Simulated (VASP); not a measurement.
# LuBe6 (Pm-3m) in VASP: density of states with PBE

Aim: the density of states of LuBe6 with PBE.

Program: VASP 6.6.1. These are calculated values, not measurements. Logs are shortened: lines on timing, memory, paths and dates and some standing lists are left out, and cuts for length are marked.

## Step 1: The cell of the first run

Symmetry: Pm-3m, No. 221, cubic system. The conventional cell has a = 4.699 Å, b = 4.699 Å, c = 4.699 Å, α = 90.00°, β = 90.00°, γ = 90.00°. Within 4.5 Å of Lu (site symmetry m-3m) lie 24 Be at 3.45 Å. Be (site symmetry 4mm) has 5 Be at 1.84 to 2.02 Å within 2.4 Å.

## Step 2: Density of states, PBE

Contents of POSCAR:

```
LuBe6
1.0
    4.6991311516      0.0000000000      0.0000000000
    0.0000000000      4.6991311516      0.0000000000
    0.0000000000      0.0000000000      4.6991311516
Lu Be
1 6
Direct
    0.5000000000      0.5000000000      0.5000000000
    0.0000000000      0.0000000000      0.3037671122
    0.0000000000      0.0000000000      0.6962328878
    0.3037671122      0.0000000000      0.0000000000
    0.6962328878      0.0000000000      0.0000000000
    0.0000000000      0.3037671122      0.0000000000
    0.0000000000      0.6962328878      0.0000000000
```

Contents of INCAR.step1:

```
  PREC = Accurate
  ENCUT = 520
  EDIFF = 1E-6
  ISMEAR = 0
  SIGMA = 0.1
  LREAL = F
  LASPH = T
  NELM = 100
  ALGO = Normal
  ISIF = 2
  LWAVE = F
  LCHARG = T
  GGA = PE
  NBANDS = 28
```

Contents of KPOINTS.step1:

```
regular mesh
0
Gamma
  8 8 8
```

Contents of INCAR.step2:

```
  PREC = Accurate
  ENCUT = 520
  EDIFF = 1E-6
  ISMEAR = -5
  SIGMA = 0.1
  LREAL = F
  LASPH = T
  NELM = 100
  ALGO = Normal
  ISIF = 2
  LWAVE = F
  LCHARG = F
  GGA = PE
  LORBIT = 10
  NBANDS = 28
  NEDOS = 1001
  ICHARG = 11
```

Contents of KPOINTS.step2:

```
regular mesh
0
Gamma
  12 12 12
```

Potentials or basis: VASP PAW PBE potentials, release 64 (Lu, Be).

Command:

```sh
$ cat potpaw_PBE.64/Lu/POTCAR potpaw_PBE.64/Be/POTCAR > POTCAR
$ cp INCAR.step1 INCAR
$ cp KPOINTS.step1 KPOINTS
$ mpirun -np 1 vasp_std > vasp.out
$ cp INCAR.step2 INCAR
$ cp KPOINTS.step2 KPOINTS
$ mpirun -np 1 vasp_std > vasp.out
```

OUTCAR:

```text
PREC = Accurate
   ENCUT = 520
   EDIFF = 1E-6
   ISMEAR = -5
   LREAL = F
   LASPH = T
   NELM = 100
   ISIF = 2
   GGA = PE
   LORBIT = 10
   ICHARG = 11

 ion  position               nearest neighbor table
   1  0.500  0.500  0.500-
   2  0.000  0.000  0.304-   3 1.84   4 2.02   5 2.02   6 2.02   7 2.02
   3  0.000  0.000  0.696-   2 1.84   4 2.02   5 2.02   6 2.02   7 2.02
   4  0.304  0.000  0.000-   5 1.84   3 2.02   2 2.02   6 2.02   7 2.02
   5  0.696  0.000  0.000-   4 1.84   3 2.02   2 2.02   6 2.02   7 2.02
   6  0.000  0.304  0.000-   7 1.84   3 2.02   4 2.02   5 2.02   2 2.02
   7  0.000  0.696  0.000-   6 1.84   3 2.02   4 2.02   5 2.02   2 2.02

  LATTYP: Found a simple cubic cell.
 ALAT       =     4.6991311516

  Lattice vectors:

 A1 = (   4.6991311516,   0.0000000000,   0.0000000000)
 A2 = (   0.0000000000,   4.6991311516,   0.0000000000)
 A3 = (   0.0000000000,   0.0000000000,   4.6991311516)

Analysis of symmetry for initial positions (statically):
=====================================================================
 Subroutine PRICEL returns:
 Original cell was already a primitive cell.

 Routine SETGRP: Setting up the symmetry group for a
 simple cubic supercell.

 Subroutine GETGRP returns: Found 48 space group operations
 (whereof 48 operations were pure point group operations)
 out of a pool of 48 trial point group operations.

The static configuration has the point symmetry O_h .

Analysis of symmetry for dynamics (positions and initial velocities):
=====================================================================
 Subroutine PRICEL returns:
 Original cell was already a primitive cell.

 Routine SETGRP: Setting up the symmetry group for a
 simple cubic supercell.

 Subroutine GETGRP returns: Found 48 space group operations
 (whereof 48 operations were pure point group operations)
 out of a pool of 48 trial point group operations.

The dynamic configuration has the point symmetry O_h .

 Subroutine INISYM returns: Found 48 space group operations
 (whereof 48 operations are pure point group operations),
 and found     1 'primitive' translations

----------------------------------------------------------------------------------------

                                     Primitive cell

  volume of cell :     103.7654

  direct lattice vectors                    reciprocal lattice vectors
     4.699131152  0.000000000  0.000000000     0.212805297  0.000000000  0.000000000
     0.000000000  4.699131152  0.000000000     0.000000000  0.212805297  0.000000000
     0.000000000  0.000000000  4.699131152     0.000000000  0.000000000  0.212805297

  length of vectors
     4.699131152  4.699131152  4.699131152     0.212805297  0.212805297  0.212805297

  position of ions in fractional coordinates (direct lattice)
     0.500000000  0.500000000  0.500000000
     0.000000000  0.000000000  0.303767112
     0.000000000  0.000000000  0.696232888
     0.303767112  0.000000000  0.000000000
     0.696232888  0.000000000  0.000000000
     0.000000000  0.303767112  0.000000000
     0.000000000  0.696232888  0.000000000

  ion indices of the primitive-cell ions
   primitive index   ion index
                 1           1
                 2           2
                 3           3
                 4           4
                 5           5
                 6           6
                 7           7

----------------------------------------------------------------------------------------

 KPOINTS: regular mesh

Automatic generation of k-mesh.
 Grid dimensions read from file:
 generate k-points for:   12   12   12

 Generating k-lattice:

  Cartesian coordinates                     Fractional coordinates (reciprocal lattice)
     0.017733775  0.000000000  0.000000000     0.083333333  0.000000000  0.000000000
     0.000000000  0.017733775  0.000000000     0.000000000  0.083333333  0.000000000
     0.000000000  0.000000000  0.017733775     0.000000000  0.000000000  0.083333333

  Length of vectors
     0.017733775  0.017733775  0.017733775

  Shift w.r.t. Gamma in fractional coordinates (k-lattice)
     0.000000000  0.000000000  0.000000000

 TETIRR: Found    854 inequivalent tetrahedra from    10368

 Subroutine IBZKPT returns following result:
 ===========================================

 Found     84 irreducible k-points:

 Following reciprocal coordinates:
            Coordinates               Weight
  0.000000  0.000000  0.000000      1.000000
  0.083333  0.000000  0.000000      6.000000
  0.166667  0.000000  0.000000      6.000000
  0.250000  0.000000  0.000000      6.000000
  0.333333  0.000000  0.000000      6.000000
  0.416667  0.000000  0.000000      6.000000
[... 16 lines left out ...]
  0.333333  0.333333  0.000000     12.000000
  0.416667  0.333333  0.000000     24.000000
 [... further k-points ...]
   k-points           NKPTS =     84   k-points in BZ     NKDIM =     84   number of bands    NBANDS=     28
   number of dos      NEDOS =   1001   number of ions     NIONS =      7
   total plane-waves  NPLWV =  46656
   dimension x,y,z NGX =    36 NGY =   36 NGZ =   36
   dimension x,y,z NGXF=    72 NGYF=   72 NGZF=   72
   ions per type =               1   6
   NGX,Y,Z   is equivalent  to a cutoff of  12.74, 12.74, 12.74 a.u.
   NGXF,Y,Z  is equivalent  to a cutoff of  25.47, 25.47, 25.47 a.u.
 SYSTEM =  unknown system
   PREC   = accura    normal or accurate (medium, high low for compatibility)
   ISTART =      0    job   : 0-new  1-cont  2-samecut
   ICHARG =     11    charge: 1-file 2-atom 10-const
   ISPIN  =      1    spin polarized calculation?
   LNONCOLLINEAR =      F non collinear calculations
   LSORBIT =      F    spin-orbit coupling
   LASPH  =      T    aspherical Exc in radial PAW
   ENCUT  =  520.0 eV  38.22 Ry    6.18 a.u.   8.74  8.74  8.74*2*pi/ulx,y,z
   NELM   =    100;   NELMIN=  2; NELMDL=  0     # of ELM steps
   EDIFF  = 0.1E-05   stopping-criterion for ELM
   LREAL  =      F    real-space projection
   EDIFFG = 0.1E-04   stopping-criterion for IOM
   NSW    =      0    number of steps for IOM
   IBRION =     -1    ionic relax: 0-MD 1-quasi-New 2-CG
   NFREE  =      0    steps in history (QN), initial steepest desc. (CG)
   ISIF   =      2    stress and relaxation
   ISYM   =      2    0-nonsym 1-usesym 2-fastsym
   POTIM  = 0.5000    time-step for ionic-motion
   TEBEG  =    0.0;   TEEND  =   0.0 temperature during run
   PSTRESS=    0.0 pullay stress
   NELECT =      37.0000    total number of electrons
   NUPDOWN=      -1.0000    fix difference up-down
   EMIN   =  10.00;   EMAX   =-10.00  energy-range for DOS
   EFERMI =   0.00;   METHOD = LEGACY
   ISMEAR =    -5;   SIGMA  =   0.10  broadening in eV -4-tet -1-fermi 0-gaus
   EFERMI_NEDOS =   21; number of points for ismear=-14 and -15
   IALGO  =     38    algorithm
   IMIX   =      4    mixing-type and parameters
     AMIX     =   0.40;   BMIX     =  1.00
     AMIX_MAG =   1.60;   BMIX_MAG =  1.00
  volume/ion in A,a.u.               =      14.82       100.03
  Fermi-wavevector in a.u.,A,eV,Ry     =   1.160890  2.193765 18.336112  1.347666
  Thomas-Fermi vector in A             =   2.297468
   LORBIT       =     10    0 simple, 1 ext, 2 COOP (PROOUT), +10 PAW based schemes
   GGA     = PE    functional components
   LHFCALC =     F    Hartree Fock is set to
   AEXX    =    0.0000 exact exchange contribution
   IVDW    =     0    specifies the selected vdW correction
   LEPSILON=     F    determine dielectric tensor
   LRPA    =     F    only Hartree local field effects (RPA)
 non-spin polarized calculation
 Fermi weights with tetrahedron method with Bloechl corrections
  energy-cutoff  :      520.00
  volume of cell :      103.77
 maximum number of plane-waves:      2826
 NGX is ok and might be reduce to    36

 number of electron      36.9999985 magnetization

 Free energy of the ion-electron system (eV)
  ---------------------------------------------------
  ext. energy  EPLUGINS =         0.00000000
  ---------------------------------------------------
  free energy    TOTEN  =       -21.14384172 eV

  energy without entropy =      -21.14384172  energy(sigma->0) =      -21.14384172

 E-fermi :   2.5888     XC(G=0):  -9.3714

 val. band max:        2.7044701907   @ k =   0.3333   0.0000   0.0000
 cond. band min:       2.5853368736   @ k =   0.2500   0.1667   0.0833
 fundamental gap:     -0.1191333171
 Fermi energy:         2.5887842339

 k-point     1 :       0.0000    0.0000    0.0000
  band No.  band energies     occupation
      1     -54.7480      2.00000
      2     -25.3030      2.00000
      3     -25.3030      2.00000
      4     -25.3030      2.00000
      5      -5.7497      2.00000
      6      -3.3327      2.00000
[... 20 lines left out ...]
     27       6.5111      0.00000
     28       6.9053      0.00000

 k-point     2 :       0.0833    0.0000    0.0000
  band No.  band energies     occupation
      1     -54.7480      2.00000
      2     -25.3035      2.00000
      3     -25.3030      2.00000
      4     -25.3030      2.00000
      5      -5.7222      2.00000
      6      -3.3329      2.00000
[... 20 lines left out ...]
     27       6.7958      0.00000
     28       6.8264      0.00000

 k-point     3 :       0.1667    0.0000    0.0000
  band No.  band energies     occupation
      1     -54.7480      2.00000
      2     -25.3047      2.00000
      3     -25.3029      2.00000
      4     -25.3029      2.00000
      5      -5.6428      2.00000
      6      -3.3336      2.00000
[... 20 lines left out ...]
     27       6.5935      0.00000
     28       7.1529      0.00000

 k-point     4 :       0.2500    0.0000    0.0000
  band No.  band energies     occupation
      1     -54.7480      2.00000
      2     -25.3065      2.00000
      3     -25.3027      2.00000
      4     -25.3027      2.00000
      5      -5.5216      2.00000
      6      -3.3342      2.00000
[... 20 lines left out ...]
     27       6.2613      0.00000
     28       7.8032      0.00000

 k-point     5 :       0.3333    0.0000    0.0000
  band No.  band energies     occupation
      1     -54.7480      2.00000
      2     -25.3082      2.00000
      3     -25.3026      2.00000
      4     -25.3026      2.00000
      5      -5.3798      2.00000
      6      -3.3341      2.00000
[... 20 lines left out ...]
     27       5.9730      0.00000
     28       8.4925      0.00000

 k-point     6 :       0.4167    0.0000    0.0000
  band No.  band energies     occupation
      1     -54.7480      2.00000
      2     -25.3095      2.00000
      3     -25.3024      2.00000
      4     -25.3024      2.00000
      5      -5.2566      2.00000
      6      -3.3348      2.00000
[... 463 lines left out ...]
      5      -5.1235      2.00000
      6      -3.3345      2.00000
[... 20 lines left out ...]
     27       7.0129      0.00000
     28       7.5257      0.00000

 k-point    22 :       0.5000    0.2500    0.0000
  band No.  band energies     occupation
      1     -54.7479      2.00000
      2     -25.3096      2.00000
      3     -25.3058      2.00000
      4     -25.3021      2.00000
      5      -5.0857      2.00000
      6      -3.3343      2.00000
[... 20 lines left out ...]
     27       6.9739      0.00000
     28       7.5241      0.00000

 k-point    23 :       0.3333    0.3333    0.0000
  band No.  band energies     occupation
      1     -54.7479      2.00000
      2     -25.3077      2.00000
      3     -25.3077      2.00000
      4     -25.3021      2.00000
      5      -5.1242      2.00000
      6      -3.3349      2.00000
[... 20 lines left out ...]
     27       7.1837      0.00000
     28       7.2414      0.00000

 k-point    24 :       0.4167    0.3333    0.0000
  band No.  band energies     occupation
      1     -54.7479      2.00000
      2     -25.3090      2.00000
      3     -25.3076      2.00000
      4     -25.3020      2.00000
      5      -5.0477      2.00000
      6      -3.3352      2.00000
[... 20 lines left out ...]
     27       7.1613      0.00000
     28       7.2045      0.00000

 [... further k-points ...]

------------------------ aborting loop because EDIFF is reached ----------------------------------------

  FORCE on cell =-STRESS in cart. coord.  units (eV):
  Direction    XX          YY          ZZ          XY          YZ          ZX
  --------------------------------------------------------------------------------------
  -------------------------------------------------------------------------------------
  Total       -0.0022049     -0.0022049     -0.0022049      0.0000000      0.0000000      0.0000000
  in kB       -0.0340447     -0.0340447     -0.0340447      0.0000000      0.0000000      0.0000000
  external PRESSURE =      -0.0340447 kB  Pullay stress =       0.0000000 kB

 VOLUME and BASIS-vectors are now :
 -----------------------------------------------------------------------------
  energy-cutoff  :      520.00
  volume of cell :      103.77
      direct lattice vectors                 reciprocal lattice vectors
     4.699131152  0.000000000  0.000000000     0.212805297  0.000000000  0.000000000
     0.000000000  4.699131152  0.000000000     0.000000000  0.212805297  0.000000000
     0.000000000  0.000000000  4.699131152     0.000000000  0.000000000  0.212805297

 POSITION                                       TOTAL-FORCE (eV/Angst)
 -----------------------------------------------------------------------------------
      2.34957      2.34957      2.34957         0.000000      0.000000      0.000000
      0.00000      0.00000      1.42744        -0.000000      0.000000      0.091673
      0.00000      0.00000      3.27169         0.000000     -0.000000     -0.091673
      1.42744      0.00000      0.00000         0.091673      0.000000      0.000000
      3.27169      0.00000      0.00000        -0.091673     -0.000000     -0.000000
      0.00000      1.42744      0.00000        -0.000000      0.091673     -0.000000
      0.00000      3.27169      0.00000         0.000000     -0.091673     -0.000000
 -----------------------------------------------------------------------------------
    total drift:                                0.000000      0.000000      0.000000

  FREE ENERGIE OF THE ION-ELECTRON SYSTEM (eV)
  ---------------------------------------------------
  free  energy   TOTEN  =       -21.1438417203 eV

  energy  without entropy=      -21.1438417203  energy(sigma->0) =      -21.14384172

 total charge

# of ion       s       p       d       f       tot
--------------------------------------------------
    1        2.169   6.006   0.541  13.972  22.689
    2        0.508   0.690   0.000   0.000   1.198
    3        0.508   0.690   0.000   0.000   1.198
    4        0.508   0.690   0.000   0.000   1.198
    5        0.508   0.690   0.000   0.000   1.198
    6        0.508   0.690   0.000   0.000   1.198
    7        0.508   0.690   0.000   0.000   1.198
--------------------------------------------------
tot          5.218  10.144   0.541  13.972  29.875
```

Wall time 3.1 min (1 thread of Intel Xeon Platinum 8488C (Sapphire Rapids), shared host); peak memory 0.37 GiB.

What came out:

```yaml
Valence_electrons_inside_the_program's_atomic_spheres: Lu 22.69; Be 1.20
```

Caveat: spin-orbit coupling is left out, which moves the levels of the heavy elements; tetrahedron occupations give inexact forces and stress in metals.
